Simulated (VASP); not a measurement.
Runs of VASP 6.6.1 on V. The structure is that of space group Im-3m (No. 229), or close to it. The cells are those of the table. 

```tsv
task	spin	cell	smearing	k mesh for the DOS	occupations for the DOS	gap on the mesh (eV)	pressure (GPa)	moment (μB)
single point	collinear, ferromagnetic start	a = 2.666 Å, angles 108.4, 108.4, 111.6°, 1 atom	fermi-dirac 0.05 eV	-	-	none	-12.0	0.00
single point	collinear, ferromagnetic start	a = 2.596 Å, angles 109.5°, 1 atom	tetrahedron	-	-	none	0.0	0.00
electric field gradients	collinear, ferromagnetic start	a = 2.666 Å, angles 108.4, 108.4, 111.6°, 1 atom	fermi-dirac 0.05 eV	-	-	none	-12.0	0.00
single point	collinear, ferromagnetic start	a = 2.596 Å, angles 109.5°, 1 atom	gaussian 0.05 eV	-	-	none	0.2	0.00
single point	collinear, ferromagnetic start	a = 2.596 Å, angles 109.5°, 1 atom	gaussian 0.2 eV	-	-	none	0.4	0.00
single point	collinear, ferromagnetic start	a = 2.570 Å, angles 109.9, 109.9, 108.7°, 1 atom	fermi-dirac 0.05 eV	-	-	none	6.1	0.00
single point	collinear, ferromagnetic start	a = 2.596 Å, angles 109.5°, 1 atom	fermi-dirac 0.28 eV	-	-	none	(b)	0.00
single point	collinear, ferromagnetic start	a = 2.596 Å, angles 109.5°, 1 atom	fermi-dirac 0.15 eV	-	-	none	(a)	0.00
single point	non-collinear, typed start, SOC	a = 2.596 Å, angles 109.5°, 1 atom	fermi-dirac 0.05 eV	-	-	-	0.3	0.00
electric field gradients	collinear, ferromagnetic start	a = 2.570 Å, angles 109.9, 109.9, 108.7°, 1 atom	fermi-dirac 0.05 eV	-	-	none	6.1	0.00
density of states	collinear, ferromagnetic start	a = 2.596 Å, angles 109.5°, 1 atom	fermi-dirac 0.05 eV	24 × 24 × 24	tetrahedron	-	-	0.00
```

Alike in all rows: level PBE; potentials or basis VASP PAW PBE potentials, release 64 (V_sv); k mesh 16 × 16 × 16; cutoff (eV) 520.

Q: Estimate the missing entries.

A: (a) 0.9; (b) 2.5.

Caveats: tetrahedron occupations give inexact forces and stress in metals (some runs).

A gap of «none» marks levels without a gap at the run's occupations.

Timing: 11 timed runs behind this took 31 s to 3 min of wall time each (median 67 s), on one MPI rank of various AMD EPYC and Intel Xeon processors. For example: PBE single point (7 runs), 31 to 90 s each; PBE single point with spin-orbit coupling, 2.8 min. Launch command of the longest: `mpirun -np 1 vasp_std > vasp.out`. This isn't a like-for-like benchmark. The hosts were shared with other jobs, which can slow a run.
